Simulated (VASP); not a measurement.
# Tb2N (I4/mmm) in VASP: a series of runs

Tb2N is run at these levels: PBE; tasks: single point, relaxation of cell and atoms.

Program: VASP 6.6.1. These are calculated values, not measurements. Logs are shortened: lines on timing, memory, paths and dates and some standing lists are left out, and cuts for length are marked.

**1. The cell of the first run**

The structure is tetragonal, space group I4/mmm (No. 139). Conventional cell: a = 3.638 Å, b = 3.638 Å, c = 8.862 Å, α = 90.00°, β = 90.00°, γ = 90.00°. Within 3.8 Å of Tb (site symmetry 4mm) lie 9 Tb at 2.92 to 3.64 Å and 5 N at 2.96 to 2.97 Å. Within 3.9 Å of N (site symmetry 4/mmm) lie 10 Tb at 2.96 to 2.97 Å and 4 N at 3.64 Å.

The cell was generated, and may not be a known phase.

**2. Single point, PBE**

INCAR

```
PREC = Accurate ; ENCUT = 600
EDIFF = 1E-6 ; ISMEAR = 0
SIGMA = 0.1 ; LREAL = F
LASPH = T ; NELM = 200
ALGO = Normal ; ISIF = 2
LWAVE = F ; LCHARG = F
GGA = PE ; NBANDS = 18
GGA_COMPAT = F ; LMAXMIX = 6
```

KPOINTS

```
Automatic mesh
0
Gamma
  6 6 6
```

POSCAR

```
Tb2N
1.0
   -1.8187703500      1.8187703500      4.4311417000
    1.8187703500     -1.8187703500      4.4311417000
    1.8187703500      1.8187703500     -4.4311417000
Tb N
2 1
Direct
    0.6646264200      0.6646264200      0.0000000000
    0.3353735800      0.3353735800      0.0000000000
    0.0000000000      0.0000000000      0.0000000000
```

Potentials or basis: VASP PAW PBE potentials, release 64 (Tb_3, N), 4f in core.

The run is started by

```sh
$ cat potpaw_PBE.64/Tb_3/POTCAR potpaw_PBE.64/N/POTCAR > POTCAR
$ mpirun -np 1 vasp_std > vasp.out
```

OUTCAR:

```text
PREC = Accurate
   ENCUT = 600
   EDIFF = 1E-6
   ISMEAR = 0
   LREAL = F
   LASPH = T
   NELM = 200
   ISIF = 2
   GGA = PE

 ion  position               nearest neighbor table
   1  0.665  0.665  0.000-   2 2.92   2 2.98   2 2.98   2 2.98   2 2.98
   2  0.335  0.335  0.000-   1 2.92   1 2.98   1 2.98   1 2.98   1 2.98
   3  0.000  0.000  0.000-

  LATTYP: Found a body centered tetragonal cell.
 ALAT       =     3.6375407000
 C/A-ratio  =     2.4363393102

  Lattice vectors:

 A1 = (  -1.8187703500,   1.8187703500,   4.4311417000)
 A2 = (   1.8187703500,  -1.8187703500,   4.4311417000)
 A3 = (   1.8187703500,   1.8187703500,  -4.4311417000)

Analysis of symmetry for initial positions (statically):
=====================================================================
 Subroutine PRICEL returns:
 Original cell was already a primitive cell.

 Routine SETGRP: Setting up the symmetry group for a
 body centered tetragonal supercell.

 Subroutine GETGRP returns: Found 16 space group operations
 (whereof 16 operations were pure point group operations)
 out of a pool of 16 trial point group operations.

The static configuration has the point symmetry D_4h.

Analysis of symmetry for dynamics (positions and initial velocities):
=====================================================================
 Subroutine PRICEL returns:
 Original cell was already a primitive cell.

 Routine SETGRP: Setting up the symmetry group for a
 body centered tetragonal supercell.

 Subroutine GETGRP returns: Found 16 space group operations
 (whereof 16 operations were pure point group operations)
 out of a pool of 16 trial point group operations.

The dynamic configuration has the point symmetry D_4h.

 Subroutine INISYM returns: Found 16 space group operations
 (whereof 16 operations are pure point group operations),
 and found     1 'primitive' translations

----------------------------------------------------------------------------------------

                                     Primitive cell

  volume of cell :      58.6315

  direct lattice vectors                    reciprocal lattice vectors
    -1.818770350  1.818770350  4.431141700     0.000000000  0.274911013  0.112837737
     1.818770350 -1.818770350  4.431141700     0.274911013  0.000000000  0.112837737
     1.818770350  1.818770350 -4.431141700     0.274911013  0.274911013  0.000000000

  length of vectors
     5.123560084  5.123560084  5.123560084     0.297167327  0.297167327  0.388782884

  position of ions in fractional coordinates (direct lattice)
     0.664626420  0.664626420  0.000000000
     0.335373580  0.335373580  0.000000000
     0.000000000  0.000000000  0.000000000

  ion indices of the primitive-cell ions
   primitive index   ion index
                 1           1
                 2           2
                 3           3

----------------------------------------------------------------------------------------

 KPOINTS: Automatic mesh

Automatic generation of k-mesh.
 Grid dimensions read from file:
 generate k-points for:    6    6    6

 Generating k-lattice:

  Cartesian coordinates                     Fractional coordinates (reciprocal lattice)
     0.000000000  0.045818502  0.018806289     0.166666667 -0.000000000  0.000000000
     0.045818502  0.000000000  0.018806289    -0.000000000  0.166666667  0.000000000
     0.045818502  0.045818502  0.000000000     0.000000000  0.000000000  0.166666667

  Length of vectors
     0.049527888  0.049527888  0.064797147

  Shift w.r.t. Gamma in fractional coordinates (k-lattice)
     0.000000000  0.000000000  0.000000000

 Subroutine IBZKPT returns following result:
 ===========================================

 Found     30 irreducible k-points:

 Following reciprocal coordinates:
            Coordinates               Weight
  0.000000  0.000000  0.000000      1.000000
  0.166667  0.000000 -0.000000      8.000000
  0.333333  0.000000 -0.000000      8.000000
  0.500000  0.000000 -0.000000      4.000000
  0.166667  0.166667 -0.000000      8.000000
  0.333333  0.166667  0.000000     16.000000
[... 16 lines left out ...]
 -0.333333 -0.333333  0.166667      8.000000
 -0.166667 -0.333333  0.166667      8.000000
 [... further k-points ...]
   k-points           NKPTS =     30   k-points in BZ     NKDIM =     30   number of bands    NBANDS=     18
   number of dos      NEDOS =    301   number of ions     NIONS =      3
   total plane-waves  NPLWV =  74088
   dimension x,y,z NGX =    42 NGY =   42 NGZ =   42
   dimension x,y,z NGXF=    84 NGYF=   84 NGZF=   84
   ions per type =               2   1
   NGX,Y,Z   is equivalent  to a cutoff of  13.63, 13.63, 13.63 a.u.
   NGXF,Y,Z  is equivalent  to a cutoff of  27.26, 27.26, 27.26 a.u.
 SYSTEM =  unknown system
   PREC   = accura    normal or accurate (medium, high low for compatibility)
   ISTART =      0    job   : 0-new  1-cont  2-samecut
   ICHARG =      2    charge: 1-file 2-atom 10-const
   ISPIN  =      1    spin polarized calculation?
   LNONCOLLINEAR =      F non collinear calculations
   LSORBIT =      F    spin-orbit coupling
   LASPH  =      T    aspherical Exc in radial PAW
   ENCUT  =  600.0 eV  44.10 Ry    6.64 a.u.  10.23 10.23 10.23*2*pi/ulx,y,z
   NELM   =    200;   NELMIN=  2; NELMDL= -5     # of ELM steps
   EDIFF  = 0.1E-05   stopping-criterion for ELM
   LREAL  =      F    real-space projection
   EDIFFG = 0.1E-04   stopping-criterion for IOM
   NSW    =      0    number of steps for IOM
   IBRION =     -1    ionic relax: 0-MD 1-quasi-New 2-CG
   NFREE  =      0    steps in history (QN), initial steepest desc. (CG)
   ISIF   =      2    stress and relaxation
   ISYM   =      2    0-nonsym 1-usesym 2-fastsym
   POTIM  = 0.5000    time-step for ionic-motion
   TEBEG  =    0.0;   TEEND  =   0.0 temperature during run
   PSTRESS=    0.0 pullay stress
   NELECT =      23.0000    total number of electrons
   NUPDOWN=      -1.0000    fix difference up-down
   EMIN   =  10.00;   EMAX   =-10.00  energy-range for DOS
   EFERMI =   0.00;   METHOD = LEGACY
   ISMEAR =     0;   SIGMA  =   0.10  broadening in eV -4-tet -1-fermi 0-gaus
   EFERMI_NEDOS =   21; number of points for ismear=-14 and -15
   IALGO  =     38    algorithm
   IMIX   =      4    mixing-type and parameters
     AMIX     =   0.40;   BMIX     =  1.00
     AMIX_MAG =   1.60;   BMIX_MAG =  1.00
  volume/ion in A,a.u.               =      19.54       131.89
  Fermi-wavevector in a.u.,A,eV,Ry     =   1.198414  2.264675 19.540645  1.436197
  Thomas-Fermi vector in A             =   2.334304
   LORBIT       =      0    0 simple, 1 ext, 2 COOP (PROOUT), +10 PAW based schemes
   GGA     = PE    functional components
   LHFCALC =     F    Hartree Fock is set to
   AEXX    =    0.0000 exact exchange contribution
   IVDW    =     0    specifies the selected vdW correction
   LEPSILON=     F    determine dielectric tensor
   LRPA    =     F    only Hartree local field effects (RPA)
 non-spin polarized calculation
 Gauss-broadening in eV      SIGMA  =   0.10
  energy-cutoff  :      600.00
  volume of cell :       58.63
 maximum number of plane-waves:      1974
 NGX is ok and might be reduce to    42
   NGX = 21   NGY = 21   NGZ = 21

 number of electron      23.0000000 magnetization

 Free energy of the ion-electron system (eV)
  ---------------------------------------------------
  ext. energy  EPLUGINS =         0.00000000
  ---------------------------------------------------
  free energy    TOTEN  =       -15.96181481 eV

  energy without entropy =      -15.94418385  energy(sigma->0) =      -15.95299933

 E-fermi :   4.5440     XC(G=0): -10.9398

 val. band max:        4.4818137585   @ k =   0.5000   0.5000   0.1667
 cond. band min:       4.5532865957   @ k =   0.3333   0.3333  -0.0000
 fundamental gap:      0.0714728372
 Fermi energy:         4.5440071936

 k-point     1 :       0.0000    0.0000    0.0000
  band No.  band energies     occupation
      1     -19.1030      2.00000
      2     -18.3932      2.00000
      3     -18.3932      2.00000
      4     -17.5499      2.00000
      5     -17.5125      2.00000
      6     -17.5125      2.00000
[... 10 lines left out ...]
     17       7.7585      0.00000
     18       8.3175      0.00000

 k-point     2 :       0.1667    0.0000   -0.0000
  band No.  band energies     occupation
      1     -19.0940      2.00000
      2     -18.5094      2.00000
      3     -18.3316      2.00000
      4     -17.6263      2.00000
      5     -17.5639      2.00000
      6     -17.4868      2.00000
[... 10 lines left out ...]
     17       7.4492      0.00000
     18       8.5894      0.00000

 k-point     3 :       0.3333    0.0000   -0.0000
  band No.  band energies     occupation
      1     -19.1127      2.00000
      2     -18.6850      2.00000
      3     -18.1659      2.00000
      4     -17.7975      2.00000
      5     -17.7096      2.00000
      6     -17.4178      2.00000
[... 10 lines left out ...]
     17       8.4556      0.00000
     18       9.0622      0.00000

 k-point     4 :       0.5000    0.0000   -0.0000
  band No.  band energies     occupation
      1     -19.1429      2.00000
      2     -18.7560      2.00000
      3     -17.9910      2.00000
      4     -17.8747      2.00000
      5     -17.8534      2.00000
      6     -17.4003      2.00000
[... 375 lines left out ...]
      4     -17.9101      2.00000
      5     -17.6495      2.00000
      6     -17.4061      2.00000
[... 10 lines left out ...]
     17       8.9865      0.00000
     18       9.9756      0.00000

 k-point    23 :      -0.3333   -0.3333    0.1667
  band No.  band energies     occupation
      1     -18.9243      2.00000
      2     -18.6130      2.00000
      3     -18.4095      2.00000
      4     -17.8730      2.00000
      5     -17.5167      2.00000
      6     -17.4277      2.00000
[... 10 lines left out ...]
     17       7.7580      0.00000
     18       8.8552      0.00000

 k-point    24 :      -0.1667   -0.3333    0.1667
  band No.  band energies     occupation
      1     -18.9765      2.00000
      2     -18.5313      2.00000
      3     -18.3831      2.00000
      4     -17.7705      2.00000
      5     -17.5051      2.00000
      6     -17.4584      2.00000
[... 10 lines left out ...]
     17       7.6891      0.00000
     18       8.5642      0.00000

 [... further k-points ...]

------------------------ aborting loop because EDIFF is reached ----------------------------------------

  FORCE on cell =-STRESS in cart. coord.  units (eV):
  Direction    XX          YY          ZZ          XY          YZ          ZX
  --------------------------------------------------------------------------------------
  -------------------------------------------------------------------------------------
  Total       -1.4195327     -1.4195327     -0.2884567      0.0000000     -0.0000000      0.0000000
  in kB      -38.7904317    -38.7904317     -7.8824257      0.0000000     -0.0000000      0.0000000
  external PRESSURE =     -28.4877631 kB  Pullay stress =       0.0000000 kB

 VOLUME and BASIS-vectors are now :
 -----------------------------------------------------------------------------
  energy-cutoff  :      600.00
  volume of cell :       58.63
      direct lattice vectors                 reciprocal lattice vectors
    -1.818770350  1.818770350  4.431141700     0.000000000  0.274911013  0.112837737
     1.818770350 -1.818770350  4.431141700     0.274911013  0.000000000  0.112837737
     1.818770350  1.818770350 -4.431141700     0.274911013  0.274911013  0.000000000

 POSITION                                       TOTAL-FORCE (eV/Angst)
 -----------------------------------------------------------------------------------
      0.00000      0.00000      5.89011         0.000000      0.000000     -1.887750
      0.00000      0.00000      2.97218        -0.000000     -0.000000      1.887750
      0.00000      0.00000      0.00000         0.000000      0.000000     -0.000000
 -----------------------------------------------------------------------------------
    total drift:                               -0.000000     -0.000000      0.000000

  FREE ENERGIE OF THE ION-ELECTRON SYSTEM (eV)
  ---------------------------------------------------
  free  energy   TOTEN  =       -15.9618148058 eV

  energy  without entropy=      -15.9441838510  energy(sigma->0) =      -15.95299933
```

It took 55 s on 1 thread of Intel Xeon Platinum 8259CL at 2.50GHz (Skylake/Cascade Lake), shared host; peak memory 0.26 GiB.

Results:

```
Free energy            : -15.9618 eV
Pressure               : -2.8 GPa
Largest force          : 1.888 eV/Å
Band gap on the k mesh : zero (an odd number of electrons rules out a gap without spin polarisation)
```

Forces on the atoms (eV/Å):
```
Tb   0.000  0.000 -1.888
Tb   0.000  0.000  1.888
N    0.000  0.000  0.000
```

Stress tensor (GPa, compression positive):
```
-3.88  0.00  0.00
 0.00 -3.88  0.00
 0.00  0.00 -0.79
```

Caveat: spin-orbit coupling is left out, which moves the levels of the heavy elements; the 4f electrons are frozen in the core, so they carry no moment and show no levels; the run has no spin polarisation; forces of over 1 eV/Å act on the atoms, so gaps and moduli don't describe the material at rest.

**3. Single point, PBE**

This run uses another cell than the first one, of 19.31 Å³/atom.

INCAR

```
ALGO = Normal ; EDIFF = 1E-6
ENCUT = 600 ; GGA = PE
GGA_COMPAT = False ; ISIF = 2
ISMEAR = 0 ; LASPH = True
LCHARG = False ; LMAXMIX = 6
LREAL = False ; LWAVE = False
NBANDS = 18 ; NELM = 200
PREC = Accurate ; SIGMA = 0.1
```

KPOINTS

```
k-points
0
Gamma
  6 6 6
```

POSCAR

```
Tb2N
1.0
   -1.5652116249      1.5652116249      5.9115348319
    1.5652116249     -1.5652116249      5.9115348319
    1.5652116249      1.5652116249     -5.9115348319
Tb N
2 1
Direct
    0.6192554164      0.6192554164      0.0000000000
    0.3807445836      0.3807445836      0.0000000000
    0.0000000000      0.0000000000      0.0000000000
```

Potentials or basis: VASP PAW PBE potentials, release 64 (Tb_3, N), 4f in core.

The run is started by

```sh
$ cat potpaw_PBE.64/Tb_3/POTCAR potpaw_PBE.64/N/POTCAR > POTCAR
$ mpirun -np 1 vasp_std > vasp.out
```

Wall time 86 s (1 thread of Intel Xeon Platinum 8259CL at 2.50GHz (Skylake/Cascade Lake), shared host); peak memory 0.35 GiB.

The run converged. Its results:

- Free energy: -18.6651 eV
- Pressure: 0.1 GPa
- Largest force: 0.015 eV/Å
- Band gap on the k mesh: zero (an odd number of electrons rules out a gap without spin polarisation)

Forces in eV/Å, atoms in the order of the input:
```
Tb   0.000  0.000  0.015
Tb   0.000  0.000 -0.015
N    0.000  0.000  0.000
```

Stress tensor (GPa, compression positive):
```
-0.03  0.00  0.00
 0.00 -0.03  0.00
 0.00  0.00  0.43
```

Levels at points of the mesh, in eV from the Fermi level:
| k point | band 9 | band 10 | band 11 | band 12 | band 13 | band 14 |
| --- | --- | --- | --- | --- | --- | --- |
| (0.00, 0.00, 0.00) | -2.76 | -1.80 | -1.80 | -0.89 | -0.46 | 0.00 |
| (0.50, 0.00, 0.00) | -2.35 | -2.00 | -1.12 | -0.45 | 0.31 | 0.82 |
| (0.50, 0.50, 0.00) | -4.36 | -4.36 | -0.26 | 0.78 | 1.66 | 2.21 |
| (0.50, 0.50, 0.50) | -1.86 | -1.86 | -1.27 | -1.06 | -0.70 | 0.06 |

Caveat: spin-orbit coupling is left out, which moves the levels of the heavy elements; the 4f electrons are frozen in the core, so they carry no moment and show no levels; the run has no spin polarisation. Spin polarisation is off, so any magnetic state and its effect on volume and gap are missing.

**4. Relaxation of cell and atoms, PBE**

INCAR

```
  ALGO = Normal
  EDIFF = 1E-7
  EDIFFG = -0.04
  ENCUT = 600
  GGA = PE
  GGA_COMPAT = False
  IBRION = 2
  ISIF = 3
  ISMEAR = 0
  LASPH = True
  LCHARG = False
  LMAXMIX = 6
  LREAL = False
  LWAVE = False
  NELM = 200
  NELMIN = 4
  NSW = 90
  PREC = Accurate
  SIGMA = 0.1
```

KPOINTS is that of step 3.

POSCAR

```
Tb2N
1.0
   -1.8187703500      1.8187703500      4.4311417000
    1.8187703500     -1.8187703500      4.4311417000
    1.8187703500      1.8187703500     -4.4311417000
Tb N
2 1
Direct
    0.6646264200      0.6646264200      0.0000000000
    0.3353735800      0.3353735800      0.0000000000
    0.0000000000      0.0000000000      0.0000000000
```

The run is started by

```sh
$ cat potpaw_PBE.64/Tb_3/POTCAR potpaw_PBE.64/N/POTCAR > POTCAR
$ mpirun -np 1 vasp_std > vasp.out
```

It took 11 min on 1 thread of Intel Xeon Platinum 8259CL at 2.50GHz (Skylake/Cascade Lake), shared host; peak memory 0.32 GiB.

The run converged. Its results:

* Free energy: -18.6442 eV
* Relaxed volume: 19.26 Å³/atom
* Relaxed cell: a = 6.299 Å, b = 6.299 Å, c = 6.299 Å, α = 151.23°, β = 151.23°, γ = 41.13°
* Space group after relaxing (to 0.1 Å): I4/mmm (No. 139)
* Energy gained by relaxing: 894.1 meV/atom
* Ionic steps: 19
* Pressure after relaxing: 0.0 GPa
* Largest force after relaxing: 0.031 eV/Å
* Band gap on the k mesh: zero (an odd number of electrons rules out a gap without spin polarisation)

Forces on the atoms (eV/Å):
```
Tb   0.000  0.000  0.031
Tb   0.000  0.000 -0.031
N    0.000  0.000  0.000
```

Stress tensor (GPa, compression positive):
```
 0.08  0.00  0.00
 0.00  0.08  0.00
 0.00  0.00 -0.18
```

Step by step:
```
step  energy change (eV)  largest force (eV/Å)  pressure (GPa)  volume (Å³)
   1              0.0000                1.8878           -2.85        58.63
   2             -0.3695                1.4737           -0.36        55.72
   3             -0.3592                2.8774           14.35        49.98
   4             -0.5509                0.6225            2.52        53.63
   5             -0.5817                0.2222            5.73        52.25
   6             -0.7261                0.4576            7.28        51.99
   7             -1.0171                2.7395           13.15        51.04
   8             -1.2308                2.4833           12.91        51.45
   9             -1.8687                2.1166           11.43        52.51
  10             -2.4015                2.3535           10.08        53.96
  11             -2.3932                2.3653           10.16        54.04
  12             -2.5436                1.6411            6.31        55.31
  13             -2.6777                0.1572           -1.02        58.49
  14             -2.6779                0.1974           -0.83        58.38
  15             -2.6778                0.2322           -0.66        58.30
  16             -2.6803                0.1704           -0.43        58.12
  17             -2.6823                0.0487            0.02        57.76
  18             -2.6823                0.0450            0.08        57.75
  19             -2.6824                0.0306           -0.01        57.77
```

Final structure:
```
Tb N
1.0
    -1.56480    1.56480    5.89777
     1.56480   -1.56480    5.89777
     1.56480    1.56480   -5.89777
Tb N
2 1
Direct
  0.61933 0.61933 0.00000
  0.38067 0.38067 0.00000
  0.00000 0.00000 0.00000
```

Levels at points of the mesh, in eV from the Fermi level:
```csv
k point,band 8,band 9,band 10,band 11,band 12,band 13,band 14,band 15
"(0.00, 0.00, 0.00)",-4.66,-2.75,-1.82,-1.82,-0.90,-0.47,0.01,2.86
"(0.50, 0.00, 0.00)",-4.65,-2.34,-2.02,-1.13,-0.45,0.32,0.82,3.34
"(0.50, 0.50, 0.00)",-4.61,-4.37,-4.36,-0.26,0.78,1.66,2.23,2.84
"(0.50, 0.50, 0.50)",-5.13,-1.88,-1.88,-1.28,-1.06,-0.68,0.07,3.46
```

Caveat: a cell axis changed by over 15 % at a fixed basis, so the end point is rough; spin-orbit coupling is left out, which moves the levels of the heavy elements; the 4f electrons are frozen in the core, so they carry no moment and show no levels; the run has no spin polarisation. With open d or f shells a metallic result of PBE can be an artefact of self-interaction; +U or a hybrid may open a gap.

(Continued in part 2 of 2.)

The gap in the log of VASP goes by the Fermi energy; the results here count the filled bands.